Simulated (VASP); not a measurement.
# ZnBrF: relaxation of cell and atoms with PBEsol

ZnBrF:

```xyz
3
Lattice="1.7359 1.0022 5.2542 -1.7359 1.0022 5.2542 0.0000 -2.0044 5.2542" Properties=species:S:1:pos:R:3 pbc="T T T"
Zn    0.0000    0.0000   -0.2308
Br    0.0000    0.0000   11.8148
F     0.0000    0.0000    4.1786
```

| Quantity | Value |
| --- | --- |
| Program | VASP 6.6.1 |
| Task | relaxation of cell and atoms |
| Functional | PBEsol |
| Potentials or basis | VASP PAW PBE potentials, release 64 (Zn, Br, F) |
| Cutoff | 600 eV |
| k mesh | 9 × 9 × 9 |
| Occupations | gaussian, width 0.02 eV |
| Spin | no spin polarisation |
| Dipole correction | no |
| Further INCAR settings | ALGO = Normal; EDIFF = 1e-07; IBRION = 2; EDIFFG = -0.005; NSW = 100; ISIF = 3 |

```
Relaxed volume                        : 18.31 Å³/atom
Relaxed cell                          : a = 5.627 Å, b = 5.627 Å, c = 5.627 Å, α = 35.96°, β = 35.96°, γ = 35.96°
Space group after relaxing (to 0.1 Å) : R3m (No. 160)
Energy gained by relaxing             : 0.1 meV/atom
Ionic steps                           : 5
Pressure after relaxing               : 0.0 GPa
Largest force after relaxing          : 0.004 eV/Å
Band gap on the k mesh                : 1.62 eV
```

Forces in eV/Å, atoms in the order of the input:
```
Zn   0.000  0.000  0.001
Br   0.000  0.000  0.003
F    0.000  0.000 -0.004
```

The path:
```csv
step,energy change (eV),largest force (eV/Å),pressure (GPa),volume (Å³)
1,0.0000,0.0398,0.14,54.84
2,-0.0001,0.0218,-0.05,54.97
3,-0.0001,0.0215,-0.05,54.97
4,-0.0002,0.0083,-0.03,54.95
5,-0.0002,0.0043,-0.01,54.94
```

Final structure:
```cif
data_structure
_symmetry_space_group_name_H-M 'P 1'
_symmetry_Int_Tables_number 1
_cell_length_a 5.6272
_cell_length_b 5.6272
_cell_length_c 5.6272
_cell_angle_alpha 35.956
_cell_angle_beta 35.956
_cell_angle_gamma 35.956
_cell_volume 54.94
loop_
_atom_site_label
_atom_site_type_symbol
_atom_site_fract_x
_atom_site_fract_y
_atom_site_fract_z
_atom_site_occupancy
Zn1 Zn 0.98557 0.98557 0.98557 1
Br1 Br 0.74957 0.74957 0.74957 1
F1 F 0.26486 0.26486 0.26486 1
```

Levels at points of the mesh, in eV from the valence-band top:
```tsv
k point	band 9	band 10	band 11	band 12	band 13	band 14	band 15	band 16	band 17
(0.00, 0.00, 0.00)	-3.12	-3.12	-1.91	0.00	0.00	1.62	6.21	9.33	9.33
```

It took 7 min on 1 thread of Intel(R) Xeon(R) Platinum 8559C (Emerald Rapids) (shared host), peak memory 0.41 GiB.

Caveat: the PAW data sets were made with another functional, which shifts forces and pressure a little; an odd mesh through Γ misses points on the zone boundary, where band edges can lie.
